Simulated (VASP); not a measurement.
Input of a VASP 6.6.1 run:

Contents of INCAR:

```
SYSTEM = Hf5S3
PREC = Accurate ; ENCUT = 500
EDIFF = 1E-6 ; ISMEAR = 0
SIGMA = 0.1 ; LREAL = .FALSE.
LASPH = .TRUE. ; NELM = 120
ALGO = Normal ; ISIF = 2
LWAVE = .FALSE. ; LCHARG = .TRUE.
GGA = PE ; LELF = .TRUE.
LVHAR = .TRUE. ; NBANDS = 44
GGA_COMPAT = .FALSE.
```

KPOINTS

```
regular mesh
0
G
  6 6 1
  0 0 0
```

The input POSCAR:

```
Hf5S3
1.0
    3.3595467259      0.0000000000      0.0000000000
   -1.6797733630      2.9094528099      0.0000000000
    0.0000000000      0.0000000000     15.4818750701
Hf S
5 3
Direct
    0.0000000000      0.0000000000      0.2285170098
    0.0000000000      0.0000000000      0.7714829902
    0.0000000000      0.0000000000      0.0000000000
    0.3333333333      0.6666666667      0.3854502262
    0.3333333333      0.6666666667      0.6145497738
    0.3333333333      0.6666666667      0.1119555989
    0.3333333333      0.6666666667      0.8880444011
    0.6666666667      0.3333333333      0.5000000000
```

Potentials or basis: VASP PAW PBE potentials, release 64 (Hf_pv, S).

Command:

```sh
$ cat potpaw_PBE.64/Hf_pv/POTCAR potpaw_PBE.64/S/POTCAR > POTCAR
$ mpirun -np 1 vasp_std > vasp.out
```

Predict the largest force.

0.132 eV/Å.

What does it give for the band gap on the k mesh?

Zero (bands 34 and 35 overlap by 0.65 eV).

Forces in eV/Å, atoms in the order of the input:
```
Hf   0.000  0.000  0.005
Hf   0.000  0.000 -0.005
Hf   0.000  0.000  0.000
Hf   0.000  0.000  0.132
Hf   0.000  0.000 -0.132
S    0.000  0.000 -0.011
S    0.000  0.000  0.011
S    0.000  0.000  0.000
```

Caveat: the k points lie up to 0.41 Å⁻¹ apart, too coarse for converged energies and pressures of a metal; spin-orbit coupling is left out, which moves the levels of the heavy elements.

The PBE single point behind this (8 atoms in its input) took 2.8 min (wall time) on one MPI rank of Intel Xeon 8259CL. The host was shared with other jobs.
